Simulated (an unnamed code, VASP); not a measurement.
# One calculation of Cd, two programs

```xyz
1
Lattice="2.9968 0.0000 0.0000 0.0000 2.9968 0.0000 0.0000 0.0000 2.9968" Properties=species:S:1:pos:R:3 pbc="T T T"
Cd    0.0000    0.0000    0.0000
```

Alike in both runs: functional PBE; k mesh 18 × 18 × 18; occupations gaussian, width 0.1 eV; no spin polarisation.

The unnamed code relaxed the structure, and its values are those at the end. VASP's run is a single point on that final structure, the one shown.

|  | VASP | unnamed code |
| --- | --- | --- |
| version | VASP 6.6.1 | unnamed code |
| potentials or method | VASP PAW PBE potentials, release 64 (Cd) | scalar-relativistic, plane waves, PAW |
| plane-wave cutoff (eV) | 520 | 420 |
| valence electrons in the cell | 12 | 20 |

VASP gave:

| Property | Result |
| --- | --- |
| gap on the k mesh at the Fermi level (eV) | none |
| pressure (GPa) | 0.2 |

Question: Which values does the unnamed code return?

Answer: gap on the k mesh at the Fermi level (eV): none; pressure (GPa): 0.0.

A gap of «none» marks a metal or a gap that the smearing closes. With one functional, cell and mesh, what is left measures potentials, basis and numerics. VASP's potentials hold 12 valence electrons a cell and the unnamed code's 20, so a difference there can come from the potentials and not from the codes.

How long it took:

- unnamed code: 10 s of wall time on 1 thread of an Intel Xeon 6975P-C (Granite Rapids), started by `dft run input.yaml --threads 1 --pin off --max-ram 2048MiB --backend cpu --events-out ev --progress --plain --runs-dir out`.

Each time is that of a single run on a shared host, so it is rough. The unnamed code's time covers its whole relaxation, of 4 steps. The unnamed code was a development build. These times show the scale of the cost.
